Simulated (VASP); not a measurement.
# Li (a cell with a defect) in VASP: further runs, part 2 of 2

VASP 6.6.1.

### 3 Single point, PBE+D3(BJ)

Contents of INCAR:

```
SYSTEM = Li
PREC     = Accurate       ! precision mode
ENCUT    = 520            ! plane-wave cutoff, eV
EDIFF    = 1E-6           ! SCF threshold, eV
ISMEAR   = 0              ! smearing method
SIGMA    = 0.05           ! smearing width, eV
LREAL    = Auto         
LASPH    = .True.         ! aspherical terms in the spheres
NELM     = 60             ! most SCF steps
ALGO     = Normal         ! electronic algorithm
ISIF     = 2              ! what is computed and relaxed
LWAVE    = .False.        ! write WAVECAR
LCHARG   = .False.        ! write CHGCAR
GGA      = PE             ! functional
IVDW     = 12             ! dispersion correction
NBANDS   = 40             ! bands
```

Contents of KPOINTS:

```
regular mesh
0
Gamma
  3 3 3
  0 0 0
```

Contents of POSCAR:

```
Li
1.0
    6.9800000000      0.0000000000      0.0000000000
    0.0000000000      6.9800000000      0.0000000000
    0.0000000000      0.0000000000      6.9800000000
Li
17
Direct
    0.0021286533     -0.0193240688      0.0164676218
    0.4589008596     -0.0005921203      0.0297442693
   -0.0376421203      0.5617740688     -0.1103666189
   -0.0222328080     -0.0069021490      0.4877222063
    0.3166683381      0.2054806590      0.3644929799
    0.4730542980      0.4987939828     -0.0075263610
    0.5505710602     -0.0493679083      0.4717422636
    0.7289244986      0.2541872493      0.2281005731
   -0.0215575931      0.4873810888      0.5013610315
    0.2409124642      0.7264851003      0.2609184814
    0.2440597421      0.2294061605      0.7525034384
    0.5208656160      0.5082510029      0.5238641834
    0.7569446991      0.7087796562      0.2212524355
    0.7348623209      0.2293446991      0.7638290831
    0.2573863897      0.7744038682      0.7209379656
    0.7045378223      0.7942703438      0.7767319484
    0.1031134670      0.3487217765      0.1284202006
```

Potentials or basis: VASP PAW PBE potentials, release 64 (Li_sv).

The run is started by

```
> cat potpaw_PBE.64/Li_sv/POTCAR > POTCAR
> mpirun -np 1 vasp_std > vasp.out
```

OUTCAR:

```text
SYSTEM = Li
   PREC = Accurate
   ENCUT = 520
   EDIFF = 1E-6
   ISMEAR = 0
   LREAL = Auto
   LASPH = .True.
   NELM = 60
   ISIF = 2
   GGA = PE
   IVDW = 12
 IVDW          = 12

 ion  position               nearest neighbor table
   1  0.002  0.981  0.016-
   2  0.459  0.999  0.030-
   3  0.962  0.562  0.890-  17 2.44  16 2.55
   4  0.978  0.993  0.488-
   5  0.317  0.205  0.364-  17 2.44   7 2.53
   6  0.473  0.499  0.992-
   7  0.551  0.951  0.472-   5 2.53
   8  0.729  0.254  0.228-
   9  0.978  0.487  0.501-
  10  0.241  0.726  0.261-
  11  0.244  0.229  0.753-
  12  0.521  0.508  0.524-
  13  0.757  0.709  0.221-
  14  0.735  0.229  0.764-
  15  0.257  0.774  0.721-
  16  0.705  0.794  0.777-   3 2.55
  17  0.103  0.349  0.128-   5 2.44   3 2.44

  LATTYP: Found a simple cubic cell.
 ALAT       =     6.9800000000

  Lattice vectors:

 A1 = (   6.9800000000,   0.0000000000,   0.0000000000)
 A2 = (   0.0000000000,   6.9800000000,   0.0000000000)
 A3 = (   0.0000000000,   0.0000000000,   6.9800000000)

Analysis of symmetry for initial positions (statically):
=====================================================================
 Subroutine PRICEL returns:
 Original cell was already a primitive cell.

 Routine SETGRP: Setting up the symmetry group for a
 simple cubic supercell.

 Subroutine GETGRP returns: Found  1 space group operations
 (whereof  1 operations were pure point group operations)
 out of a pool of 48 trial point group operations.

The static configuration has the point symmetry C_1 .

Analysis of symmetry for dynamics (positions and initial velocities):
=====================================================================
 Subroutine PRICEL returns:
 Original cell was already a primitive cell.

 Routine SETGRP: Setting up the symmetry group for a
 simple cubic supercell.

 Subroutine GETGRP returns: Found  1 space group operations
 (whereof  1 operations were pure point group operations)
 out of a pool of 48 trial point group operations.

The dynamic configuration has the point symmetry C_1 .

 Subroutine INISYM returns: Found  1 space group operations
 (whereof  1 operations are pure point group operations),
 and found     1 'primitive' translations

----------------------------------------------------------------------------------------

                                     Primitive cell

  volume of cell :     340.0684

  direct lattice vectors                    reciprocal lattice vectors
     6.980000000  0.000000000  0.000000000     0.143266476  0.000000000  0.000000000
     0.000000000  6.980000000  0.000000000     0.000000000  0.143266476  0.000000000
     0.000000000  0.000000000  6.980000000     0.000000000  0.000000000  0.143266476

  length of vectors
     6.980000000  6.980000000  6.980000000     0.143266476  0.143266476  0.143266476

  position of ions in fractional coordinates (direct lattice)
     0.002128653  0.980675931  0.016467622
     0.458900860  0.999407880  0.029744269
     0.962357880  0.561774069  0.889633381
     0.977767192  0.993097851  0.487722206
     0.316668338  0.205480659  0.364492980
     0.473054298  0.498793983  0.992473639
[... 68 lines left out ...]
 -0.333333  0.000000  0.333333      2.000000
  0.000000 -0.333333  0.333333      2.000000
  0.333333  0.333333  0.333333      2.000000
 -0.333333  0.333333  0.333333      2.000000
 -0.333333 -0.333333  0.333333      2.000000
  0.333333 -0.333333  0.333333      2.000000
   k-points           NKPTS =     14   k-points in BZ     NKDIM =     14   number of bands    NBANDS=     40
   number of dos      NEDOS =    301   number of ions     NIONS =     17
   total plane-waves  NPLWV = 157464
   dimension x,y,z NGX =    54 NGY =   54 NGZ =   54
   dimension x,y,z NGXF=   108 NGYF=  108 NGZF=  108
   ions per type =              17
   NGX,Y,Z   is equivalent  to a cutoff of  12.86, 12.86, 12.86 a.u.
   NGXF,Y,Z  is equivalent  to a cutoff of  25.72, 25.72, 25.72 a.u.
 SYSTEM =  Li
   PREC   = accura    normal or accurate (medium, high low for compatibility)
   ISTART =      0    job   : 0-new  1-cont  2-samecut
   ICHARG =      2    charge: 1-file 2-atom 10-const
   ISPIN  =      1    spin polarized calculation?
   LNONCOLLINEAR =      F non collinear calculations
   LSORBIT =      F    spin-orbit coupling
   LASPH  =      T    aspherical Exc in radial PAW
   ENCUT  =  520.0 eV  38.22 Ry    6.18 a.u.  12.98 12.98 12.98*2*pi/ulx,y,z
   NELM   =     60;   NELMIN=  2; NELMDL= -5     # of ELM steps
   EDIFF  = 0.1E-05   stopping-criterion for ELM
   LREAL  =      T    real-space projection
   EDIFFG = 0.1E-04   stopping-criterion for IOM
   NSW    =      0    number of steps for IOM
   IBRION =     -1    ionic relax: 0-MD 1-quasi-New 2-CG
   NFREE  =      0    steps in history (QN), initial steepest desc. (CG)
   ISIF   =      2    stress and relaxation
   ISYM   =      2    0-nonsym 1-usesym 2-fastsym
   POTIM  = 0.5000    time-step for ionic-motion
   TEBEG  =    0.0;   TEEND  =   0.0 temperature during run
   PSTRESS=    0.0 pullay stress
   NELECT =      51.0000    total number of electrons
   NUPDOWN=      -1.0000    fix difference up-down
   EMIN   =  10.00;   EMAX   =-10.00  energy-range for DOS
   EFERMI =   0.00;   METHOD = LEGACY
   ISMEAR =     0;   SIGMA  =   0.05  broadening in eV -4-tet -1-fermi 0-gaus
   EFERMI_NEDOS =   21; number of points for ismear=-14 and -15
   IALGO  =     38    algorithm
   IMIX   =      4    mixing-type and parameters
     AMIX     =   0.40;   BMIX     =  1.00
     AMIX_MAG =   1.60;   BMIX_MAG =  1.00
  volume/ion in A,a.u.               =      20.00       134.99
  Fermi-wavevector in a.u.,A,eV,Ry     =   0.869780  1.643646 10.293044  0.756517
  Thomas-Fermi vector in A             =   1.988651
   LORBIT       =      0    0 simple, 1 ext, 2 COOP (PROOUT), +10 PAW based schemes
   GGA     = PE    functional components
   LHFCALC =     F    Hartree Fock is set to
   AEXX    =    0.0000 exact exchange contribution
   IVDW    =    12    specifies the selected vdW correction
   LEPSILON=     F    determine dielectric tensor
   LRPA    =     F    only Hartree local field effects (RPA)
 non-spin polarized calculation
 Gauss-broadening in eV      SIGMA  =   0.05
  energy-cutoff  :      520.00
  volume of cell :      340.07
 maximum number of plane-waves:      9180
 NGX is ok and might be reduce to    54

 number of electron      51.0000000 magnetization

 Free energy of the ion-electron system (eV)
  ---------------------------------------------------
  ext. energy  EPLUGINS =         0.00000000
  ---------------------------------------------------
  free energy    TOTEN  =       -31.76572230 eV

  energy without entropy =      -31.76114993  energy(sigma->0) =      -31.76343612

 E-fermi :   0.6235     XC(G=0):  -7.0718

 val. band max:        0.5810899696   @ k =   0.3333   0.3333   0.0000
 cond. band min:       0.6585011071   @ k =   0.0000   0.0000   0.0000
 fundamental gap:      0.0774111375
 Fermi energy:         0.6234890544

 k-point     1 :       0.0000    0.0000    0.0000
  band No.  band energies     occupation
      1     -45.9967      2.00000
      2     -45.9683      2.00000
      3     -45.9513      2.00000
      4     -45.9286      2.00000
      5     -45.9216      2.00000
      6     -45.9062      2.00000
[... 549 lines left out ...]
     36       3.7788      0.00000
     37       3.9598      0.00000
 [bands above 37 left out]

------------------------ aborting loop because EDIFF is reached ----------------------------------------

 Edisp (eV)   -2.91898

 E8    (eV) :    -1.2178

  FORCE on cell =-STRESS in cart. coord.  units (eV):
  Direction    XX          YY          ZZ          XY          YZ          ZX
  --------------------------------------------------------------------------------------
  -------------------------------------------------------------------------------------
  Total      -2.91495    -2.94176    -1.73218    -0.45804    -0.34349     0.35404
  in kB     -13.73330   -13.85965    -8.16088    -2.15797    -1.61831     1.66798
  external pressure =      -11.92 kB  Pullay stress =        0.00 kB

 VOLUME and BASIS-vectors are now :
 -----------------------------------------------------------------------------
  energy-cutoff  :      520.00
  volume of cell :      340.07
      direct lattice vectors                 reciprocal lattice vectors
     6.980000000  0.000000000  0.000000000     0.143266476  0.000000000  0.000000000
     0.000000000  6.980000000  0.000000000     0.000000000  0.143266476  0.000000000
     0.000000000  0.000000000  6.980000000     0.000000000  0.000000000  0.143266476

 POSITION                                       TOTAL-FORCE (eV/Angst)
 -----------------------------------------------------------------------------------
      0.01486      6.84512      0.11494        -0.001718      0.005326      0.010059
      3.20313      6.97587      0.20761         0.003883      0.000436      0.005541
      6.71726      3.92118      6.20964         0.005861      0.006261     -0.005497
      6.82482      6.93182      3.40430         0.000653      0.000433     -0.004022
      2.21034      1.43425      2.54416        -0.001331      0.003406     -0.003414
      3.30192      3.48158      6.92747        -0.000328     -0.002198     -0.000150
[... 9 lines left out ...]
      4.91767      5.54401      5.42159        -0.004460      0.000687     -0.000857
      0.71973      2.43408      0.89637         0.006948      0.000179      0.004137
 -----------------------------------------------------------------------------------
    total drift:                                0.002047      0.008229     -0.011792

  FREE ENERGIE OF THE ION-ELECTRON SYSTEM (eV)
  ---------------------------------------------------
  free  energy   TOTEN  =       -34.6846989151 eV

  energy  without entropy=      -34.6801265521  energy(sigma->0) =      -34.68241273
```

Run time: 12 min. Hardware: 1 thread of AMD EPYC, shared host; peak memory 0.37 GiB.

What came out:

| Item | Value |
| --- | --- |
| Free energy | -34.6847 eV |
| Largest force | 0.012 eV/Å |
| Band gap on the k mesh | zero (an odd number of electrons rules out a gap without spin polarisation) |
| Dispersion energy per atom | -0.172 eV |

Forces in eV/Å, atoms in the order of the input:
```
Li  -0.002  0.005  0.010
Li   0.004  0.000  0.006
Li   0.006  0.006 -0.005
Li   0.001  0.000 -0.004
Li  -0.001  0.003 -0.003
Li   0.000 -0.002  0.000
Li   0.007 -0.009  0.002
Li  -0.006  0.002 -0.008
Li  -0.002  0.006  0.000
Li  -0.002 -0.007 -0.001
Li  -0.007  0.002 -0.002
Li   0.001  0.001  0.003
Li  -0.002 -0.006  0.000
Li   0.003 -0.007  0.000
Li  -0.002  0.003  0.001
Li  -0.004  0.001 -0.001
Li   0.007  0.000  0.004
```

Levels at points of the mesh, in eV from the Fermi level:
| k point | band 22 | band 23 | band 24 | band 25 | band 26 | band 27 | band 28 | band 29 |
| --- | --- | --- | --- | --- | --- | --- | --- | --- |
| (0.00, 0.00, 0.00) | -1.20 | -1.19 | -1.16 | 0.04 | 0.08 | 0.31 | 0.37 | 0.40 |

Caveat: the cutoff is under 1.25 times the usual one of these potentials, so pressure, stress and relaxed cells hold a basis-set (Pulay) error.

The gap in the log of VASP goes by the Fermi energy; the results here count the filled bands.